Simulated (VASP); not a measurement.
# TiC (Fm-3m) in VASP: a series of runs

The runs below take TiC through single point, with PBEsol+D3(BJ).

All numbers are computed with VASP 6.6.1; they aren't measurements. Logs are shortened: lines on timing, memory, paths and dates and some standing lists are left out, and cuts for length are marked.

**1. The cell of the first run**

Symmetry: Fm-3m, No. 225, cubic system. The conventional cell has a = 4.319 Å, b = 4.319 Å, c = 4.319 Å, α = 90.00°, β = 90.00°, γ = 90.00°. Within 2.9 Å of Ti (site symmetry m-3m) lie 6 C at 2.16 Å. C (site symmetry m-3m) has 6 Ti at 2.16 Å within 2.9 Å.

**2. Single point, PBEsol+D3(BJ)**

Contents of INCAR:

```
  ALGO = Normal
  EDIFF = 1E-6
  ENCUT = 600
  GGA = PS
  GGA_COMPAT = False
  ISIF = 2
  ISMEAR = -1
  IVDW = 12
  LASPH = True
  LCHARG = True
  LELF = True
  LREAL = False
  LVHAR = True
  LWAVE = False
  NBANDS = 15
  NELM = 120
  PREC = Accurate
  SIGMA = 0.1
```

Contents of KPOINTS:

```
k-points
0
Gamma
  11 11 11
```

Contents of POSCAR:

```
TiC
1.0
    0.0000000000      2.1593000000      2.1593000000
    2.1593000000      0.0000000000      2.1593000000
    2.1593000000      2.1593000000      0.0000000000
Ti C
1 1
Direct
    0.0000000000      0.0000000000      0.0000000000
    0.5000000000      0.5000000000      0.5000000000
```

Potentials or basis: VASP PAW PBE potentials, release 64 (Ti_sv, C).

Started as:

```
$ cat potpaw_PBE.64/Ti_sv/POTCAR potpaw_PBE.64/C/POTCAR > POTCAR
$ mpirun -np 1 vasp_std > vasp.out
```

OUTCAR:

```text
EDIFF = 1E-6
   ENCUT = 600
   GGA = PS
   ISIF = 2
   ISMEAR = -1
   IVDW = 12
   LASPH = True
   LREAL = False
   NELM = 120
   PREC = Accurate
 IVDW          = 12

 ion  position               nearest neighbor table
   1  0.000  0.000  0.000-   2 2.16   2 2.16   2 2.16   2 2.16   2 2.16   2 2.16
   2  0.500  0.500  0.500-   1 2.16   1 2.16   1 2.16   1 2.16   1 2.16   1 2.16

  LATTYP: Found a face centered cubic cell.
 ALAT       =     4.3186000000

  Lattice vectors:

 A1 = (   0.0000000000,   2.1593000000,   2.1593000000)
 A2 = (   2.1593000000,   0.0000000000,   2.1593000000)
 A3 = (   2.1593000000,   2.1593000000,   0.0000000000)

Analysis of symmetry for initial positions (statically):
=====================================================================
 Subroutine PRICEL returns:
 Original cell was already a primitive cell.

 Routine SETGRP: Setting up the symmetry group for a
 face centered cubic supercell.

 Subroutine GETGRP returns: Found 48 space group operations
 (whereof 48 operations were pure point group operations)
 out of a pool of 48 trial point group operations.

The static configuration has the point symmetry O_h .

Analysis of symmetry for dynamics (positions and initial velocities):
=====================================================================
 Subroutine PRICEL returns:
 Original cell was already a primitive cell.

 Routine SETGRP: Setting up the symmetry group for a
 face centered cubic supercell.

 Subroutine GETGRP returns: Found 48 space group operations
 (whereof 48 operations were pure point group operations)
 out of a pool of 48 trial point group operations.

The dynamic configuration has the point symmetry O_h .

 Subroutine INISYM returns: Found 48 space group operations
 (whereof 48 operations are pure point group operations),
 and found     1 'primitive' translations

----------------------------------------------------------------------------------------

                                     Primitive cell

  volume of cell :      20.1358

  direct lattice vectors                    reciprocal lattice vectors
     0.000000000  2.159300000  2.159300000    -0.231556523  0.231556523  0.231556523
     2.159300000  0.000000000  2.159300000     0.231556523 -0.231556523  0.231556523
     2.159300000  2.159300000  0.000000000     0.231556523  0.231556523 -0.231556523

  length of vectors
     3.053711345  3.053711345  3.053711345     0.401067663  0.401067663  0.401067663

  position of ions in fractional coordinates (direct lattice)
     0.000000000  0.000000000  0.000000000
     0.500000000  0.500000000  0.500000000

  ion indices of the primitive-cell ions
   primitive index   ion index
                 1           1
                 2           2

----------------------------------------------------------------------------------------

 KPOINTS: k-points

Automatic generation of k-mesh.
 Grid dimensions read from file:
 generate k-points for:   11   11   11

 Generating k-lattice:

  Cartesian coordinates                     Fractional coordinates (reciprocal lattice)
    -0.021050593  0.021050593  0.021050593     0.090909091  0.000000000  0.000000000
     0.021050593 -0.021050593  0.021050593     0.000000000  0.090909091  0.000000000
     0.021050593  0.021050593 -0.021050593     0.000000000  0.000000000  0.090909091

  Length of vectors
     0.036460697  0.036460697  0.036460697

  Shift w.r.t. Gamma in fractional coordinates (k-lattice)
     0.000000000  0.000000000  0.000000000

 Subroutine IBZKPT returns following result:
 ===========================================

 Found     56 irreducible k-points:

 Following reciprocal coordinates:
            Coordinates               Weight
  0.000000  0.000000  0.000000      1.000000
  0.090909  0.000000  0.000000      8.000000
  0.181818  0.000000  0.000000      8.000000
  0.272727  0.000000  0.000000      8.000000
  0.363636  0.000000  0.000000      8.000000
  0.454545  0.000000  0.000000      8.000000
[... 16 lines left out ...]
 -0.272727  0.181818  0.000000     24.000000
 -0.181818  0.181818  0.000000     12.000000
 [... further k-points ...]
   k-points           NKPTS =     56   k-points in BZ     NKDIM =     56   number of bands    NBANDS=     15
   number of dos      NEDOS =    301   number of ions     NIONS =      2
   total plane-waves  NPLWV =  13824
   dimension x,y,z NGX =    24 NGY =   24 NGZ =   24
   dimension x,y,z NGXF=    48 NGYF=   48 NGZF=   48
   ions per type =               1   1
   NGX,Y,Z   is equivalent  to a cutoff of  13.07, 13.07, 13.07 a.u.
   NGXF,Y,Z  is equivalent  to a cutoff of  26.13, 26.13, 26.13 a.u.
 SYSTEM =  unknown system
   PREC   = accura    normal or accurate (medium, high low for compatibility)
   ISTART =      0    job   : 0-new  1-cont  2-samecut
   ICHARG =      2    charge: 1-file 2-atom 10-const
   ISPIN  =      1    spin polarized calculation?
   LNONCOLLINEAR =      F non collinear calculations
   LSORBIT =      F    spin-orbit coupling
   LASPH  =      T    aspherical Exc in radial PAW
   ENCUT  =  600.0 eV  44.10 Ry    6.64 a.u.   6.10  6.10  6.10*2*pi/ulx,y,z
   NELM   =    120;   NELMIN=  2; NELMDL= -5     # of ELM steps
   EDIFF  = 0.1E-05   stopping-criterion for ELM
   LREAL  =      F    real-space projection
   EDIFFG = 0.1E-04   stopping-criterion for IOM
   NSW    =      0    number of steps for IOM
   IBRION =     -1    ionic relax: 0-MD 1-quasi-New 2-CG
   NFREE  =      0    steps in history (QN), initial steepest desc. (CG)
   ISIF   =      2    stress and relaxation
   ISYM   =      2    0-nonsym 1-usesym 2-fastsym
   POTIM  = 0.5000    time-step for ionic-motion
   TEBEG  =    0.0;   TEEND  =   0.0 temperature during run
   PSTRESS=    0.0 pullay stress
   NELECT =      16.0000    total number of electrons
   NUPDOWN=      -1.0000    fix difference up-down
   EMIN   =  10.00;   EMAX   =-10.00  energy-range for DOS
   EFERMI =   0.00;   METHOD = LEGACY
   ISMEAR =    -1;   SIGMA  =   0.10  broadening in eV -4-tet -1-fermi 0-gaus
   EFERMI_NEDOS =   21; number of points for ismear=-14 and -15
   IALGO  =     38    algorithm
   IMIX   =      4    mixing-type and parameters
     AMIX     =   0.40;   BMIX     =  1.00
     AMIX_MAG =   1.60;   BMIX_MAG =  1.00
  volume/ion in A,a.u.               =      10.07        67.94
  Fermi-wavevector in a.u.,A,eV,Ry     =   1.516323  2.865436 31.283015  2.299237
  Thomas-Fermi vector in A             =   2.625728
   LORBIT       =      0    0 simple, 1 ext, 2 COOP (PROOUT), +10 PAW based schemes
   GGA     = PS    functional components
   LHFCALC =     F    Hartree Fock is set to
   AEXX    =    0.0000 exact exchange contribution
   IVDW    =    12    specifies the selected vdW correction
   LEPSILON=     F    determine dielectric tensor
   LRPA    =     F    only Hartree local field effects (RPA)
 non-spin polarized calculation
  energy-cutoff  :      600.00
  volume of cell :       20.14
 maximum number of plane-waves:       684
   NGX = 13   NGY = 13   NGZ = 13

 number of electron      16.0000002 magnetization

 Free energy of the ion-electron system (eV)
  ---------------------------------------------------
  ext. energy  EPLUGINS =         0.00000000
  ---------------------------------------------------
  free energy    TOTEN  =       -19.80304639 eV

  energy without entropy =      -19.79283737  energy(sigma->0) =      -19.79794188

 E-fermi :   9.4175     XC(G=0): -12.9064

 val. band max:        9.3509540941   @ k =   0.4545   0.4545   0.0000
 cond. band min:       9.5490749262   @ k =   0.3636   0.2727   0.0000
 fundamental gap:      0.1981208321
 Fermi energy:         9.4174987901

 k-point     1 :       0.0000    0.0000    0.0000
  band No.  band energies     occupation
      1     -46.8979      2.00000
      2     -23.0202      2.00000
      3     -23.0202      2.00000
      4     -23.0202      2.00000
      5      -3.0031      2.00000
      6      10.0729      0.00285
      7      10.0729      0.00285
      8      10.0729      0.00285
      9      11.1204      0.00000
     10      11.1204      0.00000
     11      11.1204      0.00000
     12      11.1509      0.00000
     13      11.1509      0.00000
     14      20.0133      0.00000
     15      23.3683      0.00000

 k-point     2 :       0.0909    0.0000    0.0000
  band No.  band energies     occupation
      1     -46.8917      2.00000
      2     -23.0635      2.00000
      3     -23.0243      2.00000
      4     -23.0243      2.00000
      5      -2.8137      2.00000
      6       9.2641      1.64524
      7       9.5601      0.38735
      8       9.5601      0.38734
      9      10.4188      0.00009
     10      10.4188      0.00009
     11      11.5076      0.00000
     12      12.6420      0.00000
     13      12.6420      0.00000
     14      20.3320      0.00000
     15      23.4482      0.00000

 k-point     3 :       0.1818    0.0000    0.0000
  band No.  band energies     occupation
      1     -46.8752      2.00000
      2     -23.1779      2.00000
      3     -23.0351      2.00000
      4     -23.0351      2.00000
      5      -2.2698      2.00000
      6       7.8199      2.00000
      7       8.4188      1.99991
      8       8.4188      1.99991
      9      10.7636      0.00000
     10      10.7636      0.00000
     11      11.9438      0.00000
     12      14.2148      0.00000
     13      14.2148      0.00000
     14      20.8392      0.00000
     15      23.4793      0.00000
[... 343 lines left out ...]
 k-point    23 :      -0.2727    0.1818    0.0000
  band No.  band energies     occupation
      1     -46.8276      2.00000
      2     -23.3931      2.00000
      3     -23.1744      2.00000
      4     -23.0600      2.00000
      5      -0.4914      2.00000
      6       5.1393      2.00000
      7       6.8547      2.00000
      8       6.8849      2.00000
      9      11.4266      0.00000
     10      12.4144      0.00000
     11      13.2310      0.00000
     12      14.6249      0.00000
     13      17.4577      0.00000
     14      20.4984      0.00000
     15      23.0575      0.00000

 k-point    24 :      -0.1818    0.1818    0.0000
  band No.  band energies     occupation
      1     -46.8461      2.00000
      2     -23.3076      2.00000
      3     -23.1333      2.00000
      4     -23.0409      2.00000
      5      -1.2500      2.00000
      6       6.1334      2.00000
      7       7.2251      2.00000
      8       7.4312      2.00000
      9      10.9464      0.00000
     10      12.0958      0.00000
     11      13.0262      0.00000
     12      13.8470      0.00000
     13      16.7825      0.00000
     14      21.2511      0.00000
     15      22.9296      0.00000

 [... further k-points ...]

------------------------ aborting loop because EDIFF is reached ----------------------------------------

 Edisp (eV)   -0.82391

 E8    (eV) :    -0.5431

  FORCE on cell =-STRESS in cart. coord.  units (eV):
  Direction    XX          YY          ZZ          XY          YZ          ZX
  --------------------------------------------------------------------------------------
  -------------------------------------------------------------------------------------
  Total      -1.38504    -1.38504    -1.38504     0.00000    -0.00000     0.00000
  in kB    -110.20595  -110.20595  -110.20595     0.00000    -0.00000     0.00000
  external pressure =     -110.21 kB  Pullay stress =        0.00 kB

 VOLUME and BASIS-vectors are now :
 -----------------------------------------------------------------------------
  energy-cutoff  :      600.00
  volume of cell :       20.14
      direct lattice vectors                 reciprocal lattice vectors
     0.000000000  2.159300000  2.159300000    -0.231556523  0.231556523  0.231556523
     2.159300000  0.000000000  2.159300000     0.231556523 -0.231556523  0.231556523
     2.159300000  2.159300000  0.000000000     0.231556523  0.231556523 -0.231556523

 POSITION                                       TOTAL-FORCE (eV/Angst)
 -----------------------------------------------------------------------------------
      0.00000      0.00000      0.00000         0.000000     -0.000000      0.000000
      2.15930      2.15930      2.15930        -0.000000      0.000000      0.000000
 -----------------------------------------------------------------------------------
    total drift:                                0.000000     -0.000000     -0.000000

  FREE ENERGIE OF THE ION-ELECTRON SYSTEM (eV)
  ---------------------------------------------------
  free  energy   TOTEN  =       -20.6269581727 eV

  energy  without entropy=      -20.6167491561  energy(sigma->0) =      -20.62185366
```

Wall time 16 s (1 thread of Intel Xeon 8481C, shared host); peak memory 0.16 GiB.

Results:

| Property | Result |
| --- | --- |
| Free energy | -20.6270 eV |
| Pressure | -11.0 GPa |
| Band gap on the k mesh | zero (bands 8 and 9 overlap by 1.08 eV) |
| Dispersion energy per atom | -0.412 eV |

Levels at points of the mesh, in eV from the Fermi level:
```
           k point  band 6  band 7  band 8  band 9  band 10  band 11
(0.00, 0.00, 0.00)    0.66    0.66    0.66    1.70     1.70     1.70
```

Caveat: the cell stands under tension; the PAW data sets were made with another functional, which shifts forces and pressure a little.

**3. Single point, PBEsol+D3(BJ)**

This run uses another cell than the first one, of 9.82 Å³/atom.

Contents of INCAR:

```
SYSTEM = TiC
PREC = Accurate
ENCUT = 600
EDIFF = 1E-6
ISMEAR = -1
SIGMA = 0.1
LREAL = .FALSE.
LASPH = .TRUE.
NELM = 120
ALGO = Normal
ISIF = 2
LWAVE = .FALSE.
LCHARG = .FALSE.
GGA = PS
IVDW = 12
NBANDS = 15
GGA_COMPAT = .FALSE.
```

Contents of KPOINTS:

```
regular mesh
0
G
  11 11 11
  0 0 0
```

Contents of POSCAR:

```
TiC
1.0
    0.0000000000      2.1411537639      2.1411537639
    2.1411537639      0.0000000000      2.1411537639
    2.1411537639      2.1411537639      0.0000000000
Ti C
1 1
Direct
    0.0000000000      0.0000000000      0.0000000000
    0.5000000000      0.5000000000      0.5000000000
```

Potentials or basis: VASP PAW PBE potentials, release 64 (Ti_sv, C).

Started as:

```
$ cat potpaw_PBE.64/Ti_sv/POTCAR potpaw_PBE.64/C/POTCAR > POTCAR
$ mpirun -np 1 vasp_std > vasp.out
```

It took 15 s on 1 thread of Intel Xeon 8481C, shared host; peak memory 0.16 GiB.

It converged, with:

* Free energy: -20.6513 eV
* Pressure: -4.7 GPa
* Band gap on the k mesh: zero (bands 8 and 9 overlap by 1.09 eV)
* Dispersion energy per atom: -0.423 eV

Levels at points of the mesh, in eV from the Fermi level:
| k point | band 4 | band 5 | band 6 | band 7 | band 8 | band 9 | band 10 | band 11 | band 12 | band 13 |
| --- | --- | --- | --- | --- | --- | --- | --- | --- | --- | --- |
| (0.00, 0.00, 0.00) | -32.35 | -12.54 | 0.66 | 0.66 | 0.66 | 1.73 | 1.73 | 1.73 | 1.78 | 1.78 |

Caveat: the cell stands under tension; the PAW data sets were made with another functional, which shifts forces and pressure a little.

The gap in the log of VASP goes by the Fermi energy; the results here count the filled bands.